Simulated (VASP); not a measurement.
# Be (Fm-3m) in VASP: a series of runs

Be is run at these levels: PBEsol; tasks: single point, relaxation of cell and atoms.

Everything below comes from runs of VASP 6.6.1. Logs are shortened: lines on timing, memory, paths and dates and some standing lists are left out, and cuts for length are marked.

### Step 1. The cell of the first run

The structure is cubic, space group Fm-3m (No. 225). Conventional cell: a = 3.146 Å, b = 3.146 Å, c = 3.146 Å, α = 90.00°, β = 90.00°, γ = 90.00°. Be (site symmetry m-3m) has 12 Be at 2.22 Å within 2.9 Å.

This isn't the form of Be at room conditions, which is hcp.

### Step 2. Single point, PBEsol

INCAR

```
SYSTEM = Be
ALGO     = Normal         ! electronic algorithm
EDIFF    = 1E-6           ! SCF threshold, eV
ENCUT    = 520            ! plane-wave cutoff, eV
GGA      = PS             ! functional
ISIF     = 2              ! what is computed and relaxed
ISMEAR   = 0              ! smearing method
LASPH    = .True.         ! aspherical terms in the spheres
LCHARG   = .False.        ! write CHGCAR
LREAL    = .False.        ! projectors in reciprocal space
LWAVE    = .False.        ! write WAVECAR
NBANDS   = 7              ! bands
NELM     = 60             ! most SCF steps
PREC     = Accurate       ! precision mode
SIGMA    = 0.1            ! smearing width, eV
```

KPOINTS

```
k-points
0
Gamma
  30 30 30
  0 0 0
```

POSCAR

```
Be
1.0
    0.0000000000      1.5731759456      1.5731759456
    1.5731759456      0.0000000000      1.5731759456
    1.5731759456      1.5731759456      0.0000000000
Be
1
Direct
    0.5000000000      0.5000000000      0.5000000000
```

Potentials or basis: VASP PAW PBE potentials, release 64 (Be).

Launch:

```
$ cat potpaw_PBE.64/Be/POTCAR > POTCAR
$ mpirun -np 1 vasp_std > vasp.out
```

OUTCAR:

```text
SYSTEM = Be
   EDIFF = 1E-6
   ENCUT = 520
   GGA = PS
   ISIF = 2
   ISMEAR = 0
   LASPH = .True.
   LREAL = .False.
   NELM = 60
   PREC = Accurate

 ion  position               nearest neighbor table
   1  0.500  0.500  0.500-

  LATTYP: Found a face centered cubic cell.
 ALAT       =     3.1463518912

  Lattice vectors:

 A1 = (   0.0000000000,   1.5731759456,   1.5731759456)
 A2 = (   1.5731759456,   0.0000000000,   1.5731759456)
 A3 = (   1.5731759456,   1.5731759456,   0.0000000000)

Analysis of symmetry for initial positions (statically):
=====================================================================
 Subroutine PRICEL returns:
 Original cell was already a primitive cell.

 Routine SETGRP: Setting up the symmetry group for a
 face centered cubic supercell.

 Subroutine GETGRP returns: Found 48 space group operations
 (whereof 48 operations were pure point group operations)
 out of a pool of 48 trial point group operations.

The static configuration has the point symmetry O_h .

Analysis of symmetry for dynamics (positions and initial velocities):
=====================================================================
 Subroutine PRICEL returns:
 Original cell was already a primitive cell.

 Routine SETGRP: Setting up the symmetry group for a
 face centered cubic supercell.

 Subroutine GETGRP returns: Found 48 space group operations
 (whereof 48 operations were pure point group operations)
 out of a pool of 48 trial point group operations.

The dynamic configuration has the point symmetry O_h .

 Subroutine INISYM returns: Found 48 space group operations
 (whereof 48 operations are pure point group operations),
 and found     1 'primitive' translations

----------------------------------------------------------------------------------------

                                     Primitive cell

  volume of cell :       7.7869

  direct lattice vectors                    reciprocal lattice vectors
     0.000000000  1.573175946  1.573175946    -0.317828404  0.317828404  0.317828404
     1.573175946  0.000000000  1.573175946     0.317828404 -0.317828404  0.317828404
     1.573175946  1.573175946  0.000000000     0.317828404  0.317828404 -0.317828404

  length of vectors
     2.224806758  2.224806758  2.224806758     0.550494944  0.550494944  0.550494944

  position of ions in fractional coordinates (direct lattice)
     0.500000000  0.500000000  0.500000000

  ion indices of the primitive-cell ions
   primitive index   ion index
                 1           1

----------------------------------------------------------------------------------------

 KPOINTS: k-points

Automatic generation of k-mesh.
 Grid dimensions read from file:
 generate k-points for:   30   30   30

 Generating k-lattice:

  Cartesian coordinates                     Fractional coordinates (reciprocal lattice)
    -0.010594280  0.010594280  0.010594280     0.033333333  0.000000000  0.000000000
     0.010594280 -0.010594280  0.010594280     0.000000000  0.033333333  0.000000000
     0.010594280  0.010594280 -0.010594280     0.000000000  0.000000000  0.033333333

  Length of vectors
     0.018349831  0.018349831  0.018349831

  Shift w.r.t. Gamma in fractional coordinates (k-lattice)
     0.000000000  0.000000000  0.000000000

 Subroutine IBZKPT returns following result:
 ===========================================

 Found    752 irreducible k-points:

 Following reciprocal coordinates:
            Coordinates               Weight
  0.000000  0.000000  0.000000      1.000000
  0.033333  0.000000  0.000000      8.000000
  0.066667  0.000000  0.000000      8.000000
  0.100000  0.000000  0.000000      8.000000
  0.133333  0.000000  0.000000      8.000000
  0.166667  0.000000  0.000000      8.000000
[... 16 lines left out ...]
  0.233333  0.033333  0.000000     24.000000
  0.266667  0.033333  0.000000     24.000000
 [... further k-points ...]
   k-points           NKPTS =    752   k-points in BZ     NKDIM =    752   number of bands    NBANDS=      7
   number of dos      NEDOS =    301   number of ions     NIONS =      1
   total plane-waves  NPLWV =   5832
   dimension x,y,z NGX =    18 NGY =   18 NGZ =   18
   dimension x,y,z NGXF=    36 NGYF=   36 NGZF=   36
   ions per type =               1
   NGX,Y,Z   is equivalent  to a cutoff of  13.45, 13.45, 13.45 a.u.
   NGXF,Y,Z  is equivalent  to a cutoff of  26.90, 26.90, 26.90 a.u.
 SYSTEM =  Be
   PREC   = accura    normal or accurate (medium, high low for compatibility)
   ISTART =      0    job   : 0-new  1-cont  2-samecut
   ICHARG =      2    charge: 1-file 2-atom 10-const
   ISPIN  =      1    spin polarized calculation?
   LNONCOLLINEAR =      F non collinear calculations
   LSORBIT =      F    spin-orbit coupling
   LASPH  =      T    aspherical Exc in radial PAW
   ENCUT  =  520.0 eV  38.22 Ry    6.18 a.u.   4.14  4.14  4.14*2*pi/ulx,y,z
   NELM   =     60;   NELMIN=  2; NELMDL= -5     # of ELM steps
   EDIFF  = 0.1E-05   stopping-criterion for ELM
   LREAL  =      F    real-space projection
   EDIFFG = 0.1E-04   stopping-criterion for IOM
   NSW    =      0    number of steps for IOM
   IBRION =     -1    ionic relax: 0-MD 1-quasi-New 2-CG
   NFREE  =      0    steps in history (QN), initial steepest desc. (CG)
   ISIF   =      2    stress and relaxation
   ISYM   =      2    0-nonsym 1-usesym 2-fastsym
   POTIM  = 0.5000    time-step for ionic-motion
   TEBEG  =    0.0;   TEEND  =   0.0 temperature during run
   PSTRESS=    0.0 pullay stress
   NELECT =       2.0000    total number of electrons
   NUPDOWN=      -1.0000    fix difference up-down
   EMIN   =  10.00;   EMAX   =-10.00  energy-range for DOS
   EFERMI =   0.00;   METHOD = LEGACY
   ISMEAR =     0;   SIGMA  =   0.10  broadening in eV -4-tet -1-fermi 0-gaus
   EFERMI_NEDOS =   21; number of points for ismear=-14 and -15
   IALGO  =     38    algorithm
   IMIX   =      4    mixing-type and parameters
     AMIX     =   0.40;   BMIX     =  1.00
     AMIX_MAG =   1.60;   BMIX_MAG =  1.00
  volume/ion in A,a.u.               =       7.79        52.55
  Fermi-wavevector in a.u.,A,eV,Ry     =   1.040633  1.966511 14.733977  1.082917
  Thomas-Fermi vector in A             =   2.175217
   LORBIT       =      0    0 simple, 1 ext, 2 COOP (PROOUT), +10 PAW based schemes
   GGA     = PS    functional components
   LHFCALC =     F    Hartree Fock is set to
   AEXX    =    0.0000 exact exchange contribution
   IVDW    =     0    specifies the selected vdW correction
   LEPSILON=     F    determine dielectric tensor
   LRPA    =     F    only Hartree local field effects (RPA)
 non-spin polarized calculation
 Gauss-broadening in eV      SIGMA  =   0.10
  energy-cutoff  :      520.00
  volume of cell :        7.79
 maximum number of plane-waves:       222
 NGX is ok and might be reduce to    18

 number of electron       2.0000000 magnetization

 Free energy of the ion-electron system (eV)
  ---------------------------------------------------
  ext. energy  EPLUGINS =         0.00000000
  ---------------------------------------------------
  free energy    TOTEN  =        -3.91913448 eV

  energy without entropy =       -3.91879247  energy(sigma->0) =       -3.91896348

 E-fermi :   7.6595     XC(G=0): -10.6618

 val. band max:        7.6569657397   @ k =  -0.3667   0.3333   0.0000
 cond. band min:       7.6595229730   @ k =  -0.3333   0.4000   0.0667
 fundamental gap:      0.0025572333
 Fermi energy:         7.6595167888

 k-point     1 :       0.0000    0.0000    0.0000
  band No.  band energies     occupation
      1      -4.2900      2.00000
      2      27.2591      0.00000
      3      27.2591      0.00000
      4      27.2591      0.00000
      5      36.9688      0.00000
      6      36.9688      0.00000
      7      36.9688      0.00000

 k-point     2 :       0.0333    0.0000    0.0000
  band No.  band energies     occupation
      1      -4.2531      2.00000
      2      26.9533      0.00000
      3      27.1930      0.00000
      4      27.1930      0.00000
      5      36.3431      0.00000
      6      37.0960      0.00000
      7      37.0960      0.00000

 k-point     3 :       0.0667    0.0000    0.0000
  band No.  band energies     occupation
      1      -4.1425      2.00000
      2      26.0739      0.00000
      3      27.0074      0.00000
      4      27.0074      0.00000
      5      35.5933      0.00000
      6      37.4537      0.00000
      7      37.4537      0.00000

 k-point     4 :       0.1000    0.0000    0.0000
  band No.  band energies     occupation
      1      -3.9580      2.00000
      2      24.7439      0.00000
      3      26.7343      0.00000
      4      26.7343      0.00000
      5      35.2132      0.00000
      6      37.9683      0.00000
      7      37.9683      0.00000

 k-point     5 :       0.1333    0.0000    0.0000
  band No.  band energies     occupation
      1      -3.6999      2.00000
      2      23.1309      0.00000
      3      26.4107      0.00000
      4      26.4107      0.00000
      5      35.1689      0.00000
      6      38.4987      0.00000
      7      38.4987      0.00000
[... 161 lines left out ...]
 k-point    22 :       0.2000    0.0333    0.0000
  band No.  band energies     occupation
      1      -3.0731      2.00000
      2      20.1854      0.00000
      3      25.1279      0.00000
      4      26.3738      0.00000
      5      35.1461      0.00000
      6      38.1747      0.00000
      7      39.4863      0.00000

 k-point    23 :       0.2333    0.0333    0.0000
  band No.  band energies     occupation
      1      -2.6200      2.00000
      2      18.3893      0.00000
      3      24.8030      0.00000
      4      26.0579      0.00000
      5      35.4411      0.00000
      6      37.6136      0.00000
      7      39.0443      0.00000

 k-point    24 :       0.2667    0.0333    0.0000
  band No.  band energies     occupation
      1      -2.0959      2.00000
      2      16.6261      0.00000
      3      24.5273      0.00000
      4      25.7475      0.00000
      5      35.4055      0.00000
      6      37.4082      0.00000
      7      38.3339      0.00000

 [... further k-points ...]

------------------------ aborting loop because EDIFF is reached ----------------------------------------

  FORCE on cell =-STRESS in cart. coord.  units (eV):
  Direction    XX          YY          ZZ          XY          YZ          ZX
  --------------------------------------------------------------------------------------
  -------------------------------------------------------------------------------------
  Total        0.0190868      0.0190868      0.0190868     -0.0000000      0.0000000      0.0000000
  in kB        3.9271983      3.9271983      3.9271983     -0.0000000      0.0000000      0.0000000
  external PRESSURE =       3.9271983 kB  Pullay stress =       0.0000000 kB

 VOLUME and BASIS-vectors are now :
 -----------------------------------------------------------------------------
  energy-cutoff  :      520.00
  volume of cell :        7.79
      direct lattice vectors                 reciprocal lattice vectors
     0.000000000  1.573175946  1.573175946    -0.317828404  0.317828404  0.317828404
     1.573175946  0.000000000  1.573175946     0.317828404 -0.317828404  0.317828404
     1.573175946  1.573175946  0.000000000     0.317828404  0.317828404 -0.317828404

 POSITION                                       TOTAL-FORCE (eV/Angst)
 -----------------------------------------------------------------------------------
      1.57318      1.57318      1.57318         0.000000      0.000000      0.000000
 -----------------------------------------------------------------------------------
    total drift:                                0.000000      0.000000      0.000000

  FREE ENERGIE OF THE ION-ELECTRON SYSTEM (eV)
  ---------------------------------------------------
  free  energy   TOTEN  =        -3.9191344835 eV

  energy  without entropy=       -3.9187924719  energy(sigma->0) =       -3.91896348
```

It took 12 s on 1 thread of Intel Xeon 6975P-C (Granite Rapids), shared host; peak memory 0.14 GiB.

What came out:

- Free energy: -3.9191 eV
- Pressure: 0.4 GPa
- Band gap on the k mesh: zero (bands 1 and 2 overlap by 0.71 eV)

Levels at points of the mesh, in eV from the Fermi level:
```csv
k point,band 1,band 2,band 3,band 4
"(0.00, 0.00, 0.00)",-11.95,19.60,19.60,19.60
"(0.50, 0.00, 0.00)",-5.38,0.04,16.63,16.63
"(0.50, 0.50, 0.00)",-2.73,3.87,9.58,9.58
```

Caveat: the PAW data sets were made with another functional, which shifts forces and pressure a little.

### Step 3. Relaxation of cell and atoms, PBEsol

INCAR

```
PREC = Accurate
ENCUT = 600
EDIFF = 1E-6
ISMEAR = 0
SIGMA = 0.1
LREAL = False
LASPH = True
NELM = 80
ALGO = Fast
ISIF = 3
LWAVE = False
LCHARG = False
GGA = PS
IBRION = 2
NSW = 100
EDIFFG = -0.01
```

KPOINTS

```
Automatic mesh
0
Gamma
  30 30 30
```

POSCAR

```
Be
1.0
    0.0000000000      1.5730619417      1.5730619417
    1.5730619417      0.0000000000      1.5730619417
    1.5730619417      1.5730619417      0.0000000000
Be
1
Direct
    0.5000000000      0.5000000000      0.5000000000
```

Potentials or basis: VASP PAW PBE potentials, release 64 (Be).

Launch:

```
$ cat potpaw_PBE.64/Be/POTCAR > POTCAR
$ mpirun -np 1 vasp_std > vasp.out
```

Wall time 12 s (1 thread of Intel Xeon 6975P-C (Granite Rapids), shared host); peak memory 0.15 GiB.

Results (log left out):

| Property | Result |
| --- | --- |
| Free energy | -3.9192 eV |
| Relaxed volume | 7.81 Å³/atom |
| Relaxed cell | a = 2.227 Å, b = 2.227 Å, c = 2.227 Å, α = 60.00°, β = 60.00°, γ = 60.00° |
| Space group after relaxing (to 0.1 Å) | Fm-3m (No. 225) |
| Energy gained by relaxing | 0.0 meV/atom |
| Ionic steps | 2 |
| Pressure after relaxing | 0.1 GPa |
| Band gap on the k mesh | zero (bands 1 and 2 overlap by 0.70 eV) |

Final structure:
```
Be
1.0
     0.00000    1.57460    1.57460
     1.57460    0.00000    1.57460
     1.57460    1.57460    0.00000
Be
1
Direct
  0.50000 0.50000 0.50000
```

Levels at points of the mesh, in eV from the Fermi level:
```csv
k point,band 1,band 2,band 3,band 4,band 5
"(0.00, 0.00, 0.00)",-11.93,19.56,19.56,19.56,29.26
"(0.50, 0.00, 0.00)",-5.36,0.04,16.59,16.59,26.38
"(0.50, 0.50, 0.00)",-2.72,3.86,9.56,9.56,15.24
```

Caveat: the PAW data sets were made with another functional, which shifts forces and pressure a little.
